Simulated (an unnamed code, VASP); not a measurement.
# Two plane-wave programs on AsSe2

```xyz
3
Lattice="2.1486 -2.9616 0.0000 2.1486 2.9616 0.0000 0.0000 0.0000 5.9427" Properties=species:S:1:pos:R:3 pbc="T T T"
As    0.0000    0.0000    0.0000
Se    1.0743    1.4808    1.5723
Se    1.0743   -1.4808    4.3705
```

Change from the starting cell: species swapped into the Ta2H type (C222, No. 21).

Alike in both runs: task relaxation of cell and atoms; functional PBE; k mesh 6 × 6 × 4; occupations gaussian, width 0.1 eV; no spin polarisation.

```csv
,VASP,unnamed code
version,VASP 6.6.1,unnamed code
potentials or method,"VASP PAW PBE potentials, release 64 (As, Se), cutoff 600 eV","scalar-relativistic, plane waves, PAW"
valence electrons in the cell,17,47
```

```tsv
	VASP	unnamed code	unnamed code less VASP
gap on the k mesh at the Fermi level, each at its own relaxed structure (eV)	none	none	-
relaxed volume (Å³/atom)	26.42	26.35	-0.071
relaxed cell length with the largest relative difference (Å)	3.820	3.816	-0.0045
```

A gap of «none» marks a metal or a gap that the smearing closes. VASP's potentials hold 17 valence electrons a cell and the unnamed code's 47, so a difference there can come from the potentials and not from the codes.

Run times:

|  | VASP | unnamed code |
| --- | --- | --- |
| wall time | not given | 84 s |
| run on | 1 core | 1 thread |
| processor | Intel Xeon 6975P-C (Granite Rapids) | Arm Neoverse V2 |
| launch command | `mpirun -np 1 vasp_std > vasp.out` | `dft run input.yaml --threads 1 --pin off --max-ram 2560MiB --backend cpu --events-out ev --progress --plain --runs-dir out` |

Each run was timed once on a shared host, so it is rough. The unnamed code's time covers its whole relaxation, of 13 steps. The unnamed code was a development build. These times show the scale of the cost.
